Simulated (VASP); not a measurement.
# Zn2SnO3 (P4/mmm) in VASP: relaxation of cell and atoms with PBE

Aim: the relaxation of cell and atoms of Zn2SnO3 with PBE.

Program: VASP 6.6.1. These are calculated values, not measurements. Logs are shortened: lines on timing, memory, paths and dates and some standing lists are left out, and cuts for length are marked.

### 1 The cell of the first run

It takes space group P4/mmm (No. 123, tetragonal). Conventional cell: a = 4.169 Å, b = 4.169 Å, c = 4.661 Å, α = 90.00°, β = 90.00°, γ = 90.00°. Zn (site symmetry 4/mmm) has 10 O at 2.33 to 3.13 Å and 4 Sn at 2.95 Å within 3.2 Å. Within 2.8 Å of Zn (site symmetry 4/mmm) lie 4 O at 2.08 Å and 2 Sn at 2.33 Å. Sn (site symmetry 4/mmm) has 6 Zn at 2.33 to 2.95 Å and 8 O at 3.13 Å within 3.2 Å. Within 2.8 Å of O (site symmetry mmm) lie 2 Zn at 2.08 Å and 2 O at 2.08 Å. O (site symmetry 4/mmm) has 4 O at 2.08 Å and 2 Zn at 2.33 Å within 2.8 Å.

The cell was generated, and may not be a known phase.

### 2 Relaxation of cell and atoms, PBE

File INCAR:

```
ALGO     = Normal         # electronic algorithm
EDIFF    = 1E-7           # SCF threshold, eV
EDIFFG   = -0.08          # ionic threshold
ENCUT    = 600            # plane-wave cutoff, eV
GGA      = PE             # functional
GGA_COMPAT= False        
IBRION   = 2              # ionic algorithm
ISIF     = 3              # what is computed and relaxed
ISMEAR   = 0              # smearing method
LASPH    = True           # aspherical terms in the spheres
LCHARG   = False          # write CHGCAR
LREAL    = False          # projectors in reciprocal space
LWAVE    = False          # write WAVECAR
NELM     = 120            # most SCF steps
NELMIN   = 4            
NSW      = 36             # ionic steps
PREC     = Accurate       # precision mode
SIGMA    = 0.15           # smearing width, eV
```

File KPOINTS:

```
k-points
0
Gamma
  3 3 3
```

File POSCAR:

```
Zn2SnO3
1.0
    4.1691848300      0.0000000000      0.0000000000
    0.0000000000      4.1691848300      0.0000000000
    0.0000000000      0.0000000000      4.6612262300
Zn Sn O
2 1 3
Direct
    0.0000000000      0.0000000000      0.5000000000
    0.5000000000      0.5000000000      0.0000000000
    0.5000000000      0.5000000000      0.5000000000
    0.0000000000      0.5000000000      0.0000000000
    0.5000000000      0.0000000000      0.0000000000
    0.0000000000      0.0000000000      0.0000000000
```

Potentials or basis: VASP PAW PBE potentials, release 64 (Zn, Sn_d, O).

Run with:

```
cat potpaw_PBE.64/Zn/POTCAR potpaw_PBE.64/Sn_d/POTCAR potpaw_PBE.64/O/POTCAR > POTCAR
mpirun -np 1 vasp_std > vasp.out
```

OUTCAR:

```text
EDIFF = 1E-7
   EDIFFG = -0.08
   ENCUT = 600
   GGA = PE
   IBRION = 2
   ISIF = 3
   ISMEAR = 0
   LASPH = True
   LREAL = False
   NELM = 120
   NELMIN = 4
   NSW = 36
   PREC = Accurate

 ion  position               nearest neighbor table
   1  0.000  0.000  0.500-   6 2.33   6 2.33   3 2.95   3 2.95   3 2.95   3 2.95
   2  0.500  0.500  0.000-   4 2.08   5 2.08   5 2.08   4 2.08   3 2.33   3 2.33
   3  0.500  0.500  0.500-   2 2.33   2 2.33   1 2.95   1 2.95   1 2.95   1 2.95
   4  0.000  0.500  0.000-   2 2.08   2 2.08
   5  0.500  0.000  0.000-   2 2.08   2 2.08
   6  0.000  0.000  0.000-   1 2.33   1 2.33

  LATTYP: Found a simple tetragonal cell.
 ALAT       =     4.1691848300
 C/A-ratio  =     1.1180186104

  Lattice vectors:

 A1 = (   4.1691848300,   0.0000000000,   0.0000000000)
 A2 = (   0.0000000000,   4.1691848300,   0.0000000000)
 A3 = (   0.0000000000,   0.0000000000,   4.6612262300)

Analysis of symmetry for initial positions (statically):
=====================================================================
 Subroutine PRICEL returns:
 Original cell was already a primitive cell.

 Routine SETGRP: Setting up the symmetry group for a
 simple tetragonal supercell.

 Subroutine GETGRP returns: Found 16 space group operations
 (whereof 16 operations were pure point group operations)
 out of a pool of 16 trial point group operations.

The static configuration has the point symmetry D_4h.

Analysis of symmetry for dynamics (positions and initial velocities):
=====================================================================
 Subroutine PRICEL returns:
 Original cell was already a primitive cell.

 Routine SETGRP: Setting up the symmetry group for a
 simple tetragonal supercell.

 Subroutine GETGRP returns: Found 16 space group operations
 (whereof 16 operations were pure point group operations)
 out of a pool of 16 trial point group operations.

The dynamic configuration has the point symmetry D_4h.

 Subroutine INISYM returns: Found 16 space group operations
 (whereof 16 operations are pure point group operations),
 and found     1 'primitive' translations

----------------------------------------------------------------------------------------

                                     Primitive cell

  volume of cell :      81.0219

  direct lattice vectors                    reciprocal lattice vectors
     4.169184830  0.000000000  0.000000000     0.239855041  0.000000000  0.000000000
     0.000000000  4.169184830  0.000000000     0.000000000  0.239855041  0.000000000
     0.000000000  0.000000000  4.661226230     0.000000000  0.000000000  0.214535822

  length of vectors
     4.169184830  4.169184830  4.661226230     0.239855041  0.239855041  0.214535822

  position of ions in fractional coordinates (direct lattice)
[... 56 lines left out ...]
   NGX,Y,Z   is equivalent  to a cutoff of  14.35, 14.35, 14.27 a.u.
   NGXF,Y,Z  is equivalent  to a cutoff of  28.71, 28.71, 28.53 a.u.
 SYSTEM =  unknown system
   PREC   = accura    normal or accurate (medium, high low for compatibility)
   ISTART =      0    job   : 0-new  1-cont  2-samecut
   ICHARG =      2    charge: 1-file 2-atom 10-const
   ISPIN  =      1    spin polarized calculation?
   LNONCOLLINEAR =      F non collinear calculations
   LSORBIT =      F    spin-orbit coupling
   LASPH  =      T    aspherical Exc in radial PAW
   ENCUT  =  600.0 eV  44.10 Ry    6.64 a.u.   8.33  8.33  9.31*2*pi/ulx,y,z
   NELM   =    120;   NELMIN=  4; NELMDL= -5     # of ELM steps
   EDIFF  = 0.1E-06   stopping-criterion for ELM
   LREAL  =      F    real-space projection
   EDIFFG = -.8E-01   stopping-criterion for IOM
   NSW    =     36    number of steps for IOM
   IBRION =      2    ionic relax: 0-MD 1-quasi-New 2-CG
   NFREE  =      1    steps in history (QN), initial steepest desc. (CG)
   ISIF   =      3    stress and relaxation
   ISYM   =      2    0-nonsym 1-usesym 2-fastsym
   POTIM  = 0.5000    time-step for ionic-motion
   TEBEG  =    0.0;   TEEND  =   0.0 temperature during run
   PSTRESS=    0.0 pullay stress
   NELECT =      56.0000    total number of electrons
   NUPDOWN=      -1.0000    fix difference up-down
   EMIN   =  10.00;   EMAX   =-10.00  energy-range for DOS
   EFERMI =   0.00;   METHOD = LEGACY
   ISMEAR =     0;   SIGMA  =   0.15  broadening in eV -4-tet -1-fermi 0-gaus
   EFERMI_NEDOS =   21; number of points for ismear=-14 and -15
   IALGO  =     38    algorithm
   IMIX   =      4    mixing-type and parameters
     AMIX     =   0.40;   BMIX     =  1.00
     AMIX_MAG =   1.60;   BMIX_MAG =  1.00
  volume/ion in A,a.u.               =      13.50        91.13
  Fermi-wavevector in a.u.,A,eV,Ry     =   1.447449  2.735282 28.505693  2.095109
  Thomas-Fermi vector in A             =   2.565403
   LORBIT       =      0    0 simple, 1 ext, 2 COOP (PROOUT), +10 PAW based schemes
   GGA     = PE    functional components
   LHFCALC =     F    Hartree Fock is set to
   AEXX    =    0.0000 exact exchange contribution
   IVDW    =     0    specifies the selected vdW correction
   LEPSILON=     F    determine dielectric tensor
   LRPA    =     F    only Hartree local field effects (RPA)
 conjugate gradient relaxation of ions
 non-spin polarized calculation
 Gauss-broadening in eV      SIGMA  =   0.15
  energy-cutoff  :      600.00
  volume of cell :       81.02
 maximum number of plane-waves:      2727
 NGX is ok and might be reduce to    36

--------------------------------------- Ionic step        1  -------------------------------------------

 number of electron      56.0000025 magnetization

 Free energy of the ion-electron system (eV)
  ---------------------------------------------------
  ext. energy  EPLUGINS =         0.00000000
  ---------------------------------------------------
  free energy    TOTEN  =       -18.18524947 eV

  energy without entropy =      -18.05839401  energy(sigma->0) =      -18.12182174

 E-fermi :   4.2443     XC(G=0): -11.1009

 val. band max:        4.2359817050   @ k =   0.3333   0.3333   0.3333
 cond. band min:       4.2468712352   @ k =   0.3333   0.3333   0.3333
 fundamental gap:      0.0108895301
 Fermi energy:         4.2443319126

 k-point     1 :       0.0000    0.0000    0.0000
  band No.  band energies     occupation
      1     -17.7232      2.00000
      2     -17.4989      2.00000
      3     -17.4989      2.00000
      4     -17.4668      2.00000
      5     -17.4522      2.00000
      6     -15.1501      2.00000
[... 444 lines left out ...]
--------------------------------------- Ionic step        7  -------------------------------------------

 number of electron      55.9999984 magnetization

 Free energy of the ion-electron system (eV)
  ---------------------------------------------------
  ext. energy  EPLUGINS =         0.00000000
  ---------------------------------------------------
  free energy    TOTEN  =       -19.41393501 eV

  energy without entropy =      -19.30694206  energy(sigma->0) =      -19.36043853

 E-fermi :   3.8800     XC(G=0): -10.6074

 val. band max:        3.7510528897   @ k =   0.3333   0.3333   0.0000
 cond. band min:       3.8891263287   @ k =   0.3333   0.3333   0.3333
 fundamental gap:      0.1380734390
 Fermi energy:         3.8800284993

 k-point     1 :       0.0000    0.0000    0.0000
  band No.  band energies     occupation
      1     -18.2372      2.00000
      2     -18.1552      2.00000
      3     -18.1552      2.00000
      4     -18.1540      2.00000
      5     -18.1376      2.00000
      6     -16.1838      2.00000
[... 238 lines left out ...]
  FREE ENERGIE OF THE ION-ELECTRON SYSTEM (eV)
  ---------------------------------------------------
  free  energy   TOTEN  =       -19.4139350051 eV

  energy  without entropy=      -19.3069420598  energy(sigma->0) =      -19.36043853

 reached required accuracy - stopping structural energy minimisation
```

OSZICAR:

```text
N       E                     dE             d eps       ncg     rms          rms(c)
DAV:   1     0.580460040115E+03    0.58046E+03   -0.30139E+04   396   0.278E+03
DAV:   2     0.592525090759E+02   -0.52121E+03   -0.50920E+03   420   0.609E+02
DAV:   3    -0.190808458708E+02   -0.78333E+02   -0.76796E+02   470   0.205E+02
[... 89 lines left out ...]
DAV:   6    -0.194139390262E+02    0.19889E-03   -0.80448E-04   436   0.301E-01    0.353E-02
DAV:   7    -0.194139340743E+02    0.49519E-05   -0.19512E-04   433   0.109E-01    0.144E-02
DAV:   8    -0.194139348777E+02   -0.80338E-06   -0.10490E-05   463   0.296E-02    0.504E-03
DAV:   9    -0.194139350631E+02   -0.18537E-06   -0.10388E-06   424   0.943E-03    0.130E-03
DAV:  10    -0.194139350051E+02    0.57967E-07   -0.22833E-07   282   0.421E-03
   7 F= -.19413935E+02 E0= -.19360439E+02  d E =-.283092E-02
```

Wall time 5.4 min (1 thread of Intel Xeon 8481C, shared host); peak memory 0.23 GiB.

What came out:

```yaml
Free_energy: -19.4139 eV
Relaxed_volume: 14.73 Å³/atom
Relaxed_cell: a = 3.999 Å, b = 3.999 Å, c = 5.525 Å, α = 90.00°, β = 90.00°, γ = 90.00°
Space_group_after_relaxing_to_0.1_Å: P4/mmm (No. 123)
Energy_gained_by_relaxing: 204.8 meV/atom
Ionic_steps: 7
Pressure_after_relaxing: -0.3 GPa
Band_gap_on_the_k_mesh: zero (bands 28 and 29 overlap by 0.53 eV)
```

Stress tensor (GPa, compression positive):
```
-0.20  0.00  0.00
 0.00 -0.20  0.00
 0.00  0.00 -0.44
```

The path:
```
step  energy change (eV)  largest force (eV/Å)  pressure (GPa)  volume (Å³)
   1              0.0000                0.0000            7.75        81.02
   2             -0.9115                0.0000           -2.75        88.58
   3             -1.0720                0.0000           -5.36        93.12
   4             -1.2002                0.0000            1.90        87.29
   5             -1.2259                0.0000           -0.55        88.90
   6             -1.2259                0.0000           -0.67        88.99
   7             -1.2287                0.0000           -0.28        88.36
```

Final structure:
```cif
data_structure
_symmetry_space_group_name_H-M 'P 1'
_symmetry_Int_Tables_number 1
_cell_length_a 3.9990
_cell_length_b 3.9990
_cell_length_c 5.5253
_cell_angle_alpha 90.000
_cell_angle_beta 90.000
_cell_angle_gamma 90.000
_cell_volume 88.36
loop_
_atom_site_label
_atom_site_type_symbol
_atom_site_fract_x
_atom_site_fract_y
_atom_site_fract_z
_atom_site_occupancy
Zn1 Zn 0.00000 0.00000 0.50000 1
Zn2 Zn 0.50000 0.50000 0.00000 1
Sn1 Sn 0.50000 0.50000 0.50000 1
O1 O 0.00000 0.50000 0.00000 1
O2 O 0.50000 0.00000 0.00000 1
O3 O 0.00000 0.00000 0.00000 1
```

Caveat: the k points lie up to 0.52 Å⁻¹ apart in the final cell, too coarse for converged energies and pressures of a metal; semilocal functionals underestimate gaps, and a narrow one can read as zero; a cell axis changed by over 15 % at a fixed basis, so the end point is rough; spin-orbit coupling is left out, which moves the levels of the heavy elements.

The gap in the log of VASP goes by the Fermi energy; the results here count the filled bands.